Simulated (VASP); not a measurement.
# TePtS in VASP: single point with HSE06

Aim: the single point of TePtS with HSE06.

All numbers are computed with VASP 6.6.1; they aren't measurements. Logs are shortened: lines on timing, memory, paths and dates and some standing lists are left out, and cuts for length are marked.

**1. The cell of the first run**

The cell holds a slab with vacuum, 3 atoms: a = 3.862 Å, b = 3.862 Å, c = 30.576 Å, α = 90.00°, β = 90.00°, γ = 120.00°.

**2. Single point, HSE06**

POSCAR reads:

```
TePtS
1.0
    3.8619271394      0.0000000000      0.0000000000
   -1.9309635697      3.3445270103      0.0000000000
    0.0000000000      0.0000000000     30.5757022432
Pt S Te
1 1 1
Direct
    0.3333333333      0.6666666667      0.2940926669
    0.6666666667      0.3333333333      0.3376784311
    0.6666666667      0.3333333333      0.2512830273
```

INCAR.step1 reads:

```
PREC = Accurate
ENCUT = 520
EDIFF = 1E-5
ISMEAR = 0
SIGMA = 0.01
LREAL = False
LASPH = True
NELM = 100
ALGO = Normal
ISIF = 2
LWAVE = True
LCHARG = False
LDIPOL = True
IDIPOL = 3
DIPOL = 0.5 0.5 0.294
NBANDS = 18
GGA = PE
```

INCAR.step2 reads:

```
PREC = Accurate
ENCUT = 520
EDIFF = 1E-7
ISMEAR = 0
SIGMA = 0.01
LREAL = False
LASPH = True
NELM = 100
ALGO = Normal
ISIF = 2
LWAVE = False
LCHARG = False
LDIPOL = True
IDIPOL = 3
DIPOL = 0.5 0.5 0.294
GGA = PE
LHFCALC = True
HFSCREEN = 0.2079
PRECFOCK = Normal
NBANDS = 18
ISTART = 1
```

KPOINTS reads:

```
regular mesh
0
Gamma
  6 6 1
```

Potentials or basis: VASP PAW PBE potentials, release 64 (Pt, S, Te).

Command:

```console
$ cat potpaw_PBE.64/Pt/POTCAR potpaw_PBE.64/S/POTCAR potpaw_PBE.64/Te/POTCAR > POTCAR
$ cp INCAR.step1 INCAR
$ mpirun -np 1 vasp_std > vasp.out
$ cp INCAR.step2 INCAR
$ mpirun -np 1 vasp_std > vasp.out
```

OUTCAR:

```text
PREC = Accurate
   ENCUT = 520
   EDIFF = 1E-7
   ISMEAR = 0
   LREAL = False
   LASPH = True
   NELM = 100
   ISIF = 2
   GGA = PE
   LHFCALC = True
   HFSCREEN = 0.2079
   PRECFOCK = Normal
   ISTART = 1

 ion  position               nearest neighbor table
   1  0.333  0.667  0.294-   3 2.59   3 2.59   3 2.59   2 2.60   2 2.60   2 2.60
   2  0.667  0.333  0.338-   1 2.60   1 2.60   1 2.60   3 2.64
   3  0.667  0.333  0.251-   1 2.59   1 2.59   1 2.59   2 2.64

  LATTYP: Found a hexagonal cell.
 ALAT       =     3.8619271394
 C/A-ratio  =     7.9172136448

  Lattice vectors:

 A1 = (   3.8619271394,   0.0000000000,   0.0000000000)
 A2 = (  -1.9309635697,   3.3445270103,   0.0000000000)
 A3 = (   0.0000000000,   0.0000000000,  30.5757022432)

Analysis of symmetry for initial positions (statically):
=====================================================================
 Subroutine PRICEL returns:
 Original cell was already a primitive cell.

 Routine SETGRP: Setting up the symmetry group for a
 hexagonal supercell.

 Subroutine GETGRP returns: Found  6 space group operations
 (whereof  6 operations were pure point group operations)
 out of a pool of 24 trial point group operations.

The static configuration has the point symmetry C_3v.

Analysis of symmetry for dynamics (positions and initial velocities):
=====================================================================
 Subroutine PRICEL returns:
 Original cell was already a primitive cell.

 Routine SETGRP: Setting up the symmetry group for a
 hexagonal supercell.

 Subroutine GETGRP returns: Found  6 space group operations
 (whereof  6 operations were pure point group operations)
 out of a pool of 24 trial point group operations.

The dynamic configuration has the point symmetry C_3v.

 Subroutine INISYM returns: Found  6 space group operations
 (whereof  6 operations are pure point group operations),
 and found     1 'primitive' translations

----------------------------------------------------------------------------------------

                                     Primitive cell

  volume of cell :     394.9255

  direct lattice vectors                    reciprocal lattice vectors
     3.861927139  0.000000000  0.000000000     0.258938080  0.149497970  0.000000000
    -1.930963570  3.344527010  0.000000000     0.000000000  0.298995941  0.000000000
     0.000000000  0.000000000 30.575702243     0.000000000  0.000000000  0.032705708

  length of vectors
     3.861927139  3.861927139 30.575702243     0.298995941  0.298995941  0.032705708

  position of ions in fractional coordinates (direct lattice)
     0.333333333  0.666666667  0.294092667
     0.666666667  0.333333333  0.337678431
     0.666666667  0.333333333  0.251283027

  ion indices of the primitive-cell ions
   primitive index   ion index
                 1           1
                 2           2
                 3           3

----------------------------------------------------------------------------------------

 KPOINTS: regular mesh

Automatic generation of k-mesh.
 Grid dimensions read from file:
 generate k-points for:    6    6    1

 Generating k-lattice:

  Cartesian coordinates                     Fractional coordinates (reciprocal lattice)
     0.043156347  0.024916328  0.000000000     0.166666667  0.000000000  0.000000000
     0.000000000  0.049832657  0.000000000     0.000000000  0.166666667  0.000000000
     0.000000000  0.000000000  0.032705708     0.000000000  0.000000000  1.000000000

  Length of vectors
     0.049832657  0.049832657  0.032705708

  Shift w.r.t. Gamma in fractional coordinates (k-lattice)
     0.000000000  0.000000000  0.000000000

 Subroutine IBZKPT returns following result:
 ===========================================

 Found      7 irreducible k-points:

 Following reciprocal coordinates:
            Coordinates               Weight
  0.000000  0.000000  0.000000      1.000000
  0.166667  0.000000  0.000000      6.000000
  0.333333 -0.000000  0.000000      6.000000
  0.500000 -0.000000  0.000000      3.000000
  0.166667  0.166667  0.000000      6.000000
  0.333333  0.166667  0.000000     12.000000
  0.333333  0.333333  0.000000      2.000000
   k-points           NKPTS =      7   k-points in BZ     NKDIM =     36   number of bands    NBANDS=     18
   number of dos      NEDOS =    301   number of ions     NIONS =      3
   total plane-waves  NPLWV = 216000
   dimension x,y,z NGX =    30 NGY =   30 NGZ =  240
   dimension x,y,z NGXF=    60 NGYF=   60 NGZF=  480
   ions per type =               1   1   1
   NGX,Y,Z   is equivalent  to a cutoff of  12.91, 12.91, 13.05 a.u.
   NGXF,Y,Z  is equivalent  to a cutoff of  25.83, 25.83, 26.10 a.u.
 SYSTEM =  unknown system
   PREC   = accura    normal or accurate (medium, high low for compatibility)
   ISTART =      1    job   : 0-new  1-cont  2-samecut
   ICHARG =      0    charge: 1-file 2-atom 10-const
   ISPIN  =      1    spin polarized calculation?
   LNONCOLLINEAR =      F non collinear calculations
   LSORBIT =      F    spin-orbit coupling
   LASPH  =      T    aspherical Exc in radial PAW
   ENCUT  =  520.0 eV  38.22 Ry    6.18 a.u.   7.18  7.18 56.85*2*pi/ulx,y,z
   NELM   =    100;   NELMIN=  2; NELMDL=  0     # of ELM steps
   EDIFF  = 0.1E-06   stopping-criterion for ELM
   LREAL  =      F    real-space projection
   EDIFFG = 0.1E-05   stopping-criterion for IOM
   NSW    =      0    number of steps for IOM
   IBRION =     -1    ionic relax: 0-MD 1-quasi-New 2-CG
   NFREE  =      0    steps in history (QN), initial steepest desc. (CG)
   ISIF   =      2    stress and relaxation
   ISYM   =      3    0-nonsym 1-usesym 2-fastsym
   POTIM  = 0.5000    time-step for ionic-motion
   TEBEG  =    0.0;   TEEND  =   0.0 temperature during run
   PSTRESS=    0.0 pullay stress
   NELECT =      22.0000    total number of electrons
   NUPDOWN=      -1.0000    fix difference up-down
   EMIN   =  10.00;   EMAX   =-10.00  energy-range for DOS
   EFERMI =   0.00;   METHOD = LEGACY
   ISMEAR =     0;   SIGMA  =   0.01  broadening in eV -4-tet -1-fermi 0-gaus
   EFERMI_NEDOS =   21; number of points for ismear=-14 and -15
   IALGO  =     38    algorithm
   IMIX   =      1    mixing-type and parameters
     AMIX     =   0.40;   BMIX     =  1.00
     AMIX_MAG =   1.60;   BMIX_MAG =  1.00
  volume/ion in A,a.u.               =     131.64       888.36
  Fermi-wavevector in a.u.,A,eV,Ry     =   0.625236  1.181525  5.318790  0.390920
  Thomas-Fermi vector in A             =   1.686071
   LORBIT       =      0    0 simple, 1 ext, 2 COOP (PROOUT), +10 PAW based schemes
   GGA     = PE    functional components
   LHFCALC =     T    Hartree Fock is set to
   PRECFOCK=normal    Normal, Fast or Accurate (Low or Medium for compatibility)
   ENCUT4O =  -1.0   cutoff for four orbital integrals eV
   NKREDX  =     1    reduce k-point grid by
   NKREDY  =     1    reduce k-point grid by
   NKREDZ  =     1    reduce k-point grid by
   AEXX    =    0.2500 exact exchange contribution
   HFSCREEN=    0.2079 screening length (either q_TF or 0.3 A-1)
   HFSCREENC=   0.2079 screening length for correlation (either q_TF or 0.3 A-1)
   ENCUTFOCK=  -1.0 apply spherical cutoff to Coloumb kernel
   IVDW    =     0    specifies the selected vdW correction
   LEPSILON=     F    determine dielectric tensor
   LRPA    =     F    only Hartree local field effects (RPA)
 non-spin polarized calculation
 Gauss-broadening in eV      SIGMA  =   0.01
  energy-cutoff  :      520.00
  volume of cell :      394.93
 maximum number of plane-waves:     10707
 NGX is ok and might be reduce to    30
  NGX = 24; NGY = 24; NGZ =180

 number of electron      21.9999996 magnetization

 dipolmoment           0.000000      0.000000      0.125833 electrons x Angstroem

 Free energy of the ion-electron system (eV)
  ---------------------------------------------------
  ext. energy  EPLUGINS =         0.00000000
  ---------------------------------------------------
  free energy    TOTEN  =       -15.94914597 eV

  energy without entropy =      -15.94914597  energy(sigma->0) =      -15.94914597

 E-fermi :  -2.6888     XC(G=0):  -1.9085

 val. band max:       -2.7720819766   @ k =   0.0000   0.0000   0.0000
 cond. band min:      -1.9339781742   @ k =   0.1667   0.0000   0.0000
 fundamental gap:      0.8381038024
 Fermi energy:        -2.6887924337

 k-point     1 :       0.0000    0.0000    0.0000
  band No.  band energies     occupation
      1     -18.7739      2.00000
      2     -15.8441      2.00000
      3      -9.5079      2.00000
      4      -8.8485      2.00000
      5      -8.8485      2.00000
      6      -7.4735      2.00000
[... 10 lines left out ...]
     17       2.0560      0.00000
     18       2.5959      0.00000

 k-point     2 :       0.1667    0.0000    0.0000
  band No.  band energies     occupation
      1     -18.5550      2.00000
      2     -15.7452      2.00000
      3      -9.4058      2.00000
      4      -8.9920      2.00000
      5      -8.6076      2.00000
      6      -7.6808      2.00000
[... 10 lines left out ...]
     17       2.3989      0.00000
     18       2.9949      0.00000

 k-point     3 :       0.3333   -0.0000    0.0000
  band No.  band energies     occupation
      1     -18.0746      2.00000
      2     -15.5082      2.00000
      3      -9.8629      2.00000
      4      -8.5666      2.00000
      5      -8.1633      2.00000
      6      -7.8569      2.00000
[... 10 lines left out ...]
     17       3.1752      0.00000
     18       3.7006      0.00000

 k-point     4 :       0.5000   -0.0000    0.0000
  band No.  band energies     occupation
      1     -17.8098      2.00000
      2     -15.3567      2.00000
      3     -10.1789      2.00000
      4      -8.4560      2.00000
      5      -8.2697      2.00000
      6      -7.7229      2.00000
[... 10 lines left out ...]
     17       3.9234      0.00000
     18       4.2470      0.00000

 k-point     5 :       0.1667    0.1667    0.0000
  band No.  band energies     occupation
      1     -18.2020      2.00000
      2     -15.5739      2.00000
      3      -9.6378      2.00000
      4      -8.7540      2.00000
      5      -8.2843      2.00000
      6      -8.0214      2.00000
[... 10 lines left out ...]
     17       3.0256      0.00000
     18       3.6092      0.00000

 k-point     6 :       0.3333    0.1667    0.0000
  band No.  band energies     occupation
      1     -17.8168      2.00000
      2     -15.3579      2.00000
      3      -9.9091      2.00000
      4      -8.7310      2.00000
      5      -8.3872      2.00000
      6      -7.5007      2.00000
[... 10 lines left out ...]
     17       3.8921      0.00000
     18       4.2829      0.00000

 k-point     7 :       0.3333    0.3333    0.0000
  band No.  band energies     occupation
      1     -17.6875      2.00000
      2     -15.2717      2.00000
      3      -9.5270      2.00000
      4      -9.2665      2.00000
      5      -8.1248      2.00000
      6      -7.7919      2.00000
[... 10 lines left out ...]
     17       4.8773      0.00000
     18       5.1178      0.00000

------------------------ aborting loop because EDIFF is reached ----------------------------------------

 vacuum level on the upper side and lower side of the slab       (xc-potential included)         0.709        -1.041

  FORCE on cell =-STRESS in cart. coord.  units (eV):
  Direction    XX          YY          ZZ          XY          YZ          ZX
  --------------------------------------------------------------------------------------
  -------------------------------------------------------------------------------------
  Total       -0.6647313     -0.6647313     -1.0346004      0.0000000      0.0000000     -0.0000000
  in kB       -2.6967550     -2.6967550     -4.1972807      0.0000000      0.0000000     -0.0000000
  external PRESSURE =      -3.1969302 kB  Pullay stress =       0.0000000 kB

 VOLUME and BASIS-vectors are now :
 -----------------------------------------------------------------------------
  energy-cutoff  :      520.00
  volume of cell :      394.93
      direct lattice vectors                 reciprocal lattice vectors
     3.861927139  0.000000000  0.000000000     0.258938080  0.149497970  0.000000000
    -1.930963570  3.344527010  0.000000000     0.000000000  0.298995941  0.000000000
     0.000000000  0.000000000 30.575702243     0.000000000  0.000000000  0.032705708

 POSITION                                       TOTAL-FORCE (eV/Angst)
 -----------------------------------------------------------------------------------
     -0.00000      2.22968      8.99209        -0.000000     -0.000000      0.190816
      1.93096      1.11484     10.32476         0.000000      0.000000     -0.483935
      1.93096      1.11484      7.68316         0.000000      0.000000      0.293119
 -----------------------------------------------------------------------------------
    total drift:                                0.000000     -0.000000      0.000102

  FREE ENERGIE OF THE ION-ELECTRON SYSTEM (eV)
  ---------------------------------------------------
  free  energy   TOTEN  =       -15.9491459690 eV

  energy  without entropy=      -15.9491459690  energy(sigma->0) =      -15.94914597

 vacuum level on the upper side and lower side of the slab         2.710         0.929
```

It took 1.5 h on 1 thread of AMD EPYC, shared host; peak memory 0.7 GiB.

What came out:

| Quantity | Value |
| --- | --- |
| Free energy | -15.9491 eV |
| Largest force | 0.484 eV/Å |
| Band gap on the k mesh | 0.84 eV (least direct gap 1.20 eV) |

Forces on the atoms (eV/Å):
```
Pt   0.000  0.000  0.191
S    0.000  0.000 -0.484
Te   0.000  0.000  0.293
```

Levels at points of the mesh, in eV from the valence-band top:
| k point | band 7 | band 8 | band 9 | band 10 | band 11 | band 12 | band 13 | band 14 | band 15 | band 16 |
| --- | --- | --- | --- | --- | --- | --- | --- | --- | --- | --- |
| (0.00, 0.00, 0.00) | -4.70 | -2.71 | -0.33 | 0.00 | 0.00 | 1.76 | 1.76 | 2.74 | 3.55 | 4.05 |
| (0.50, 0.00, 0.00) | -4.65 | -3.79 | -2.96 | -2.20 | -2.17 | 2.00 | 2.14 | 3.70 | 5.51 | 6.56 |

Caveat: the PAW data sets were made with another functional, which shifts forces and pressure a little; spin-orbit coupling is left out, which moves the levels of the heavy elements.
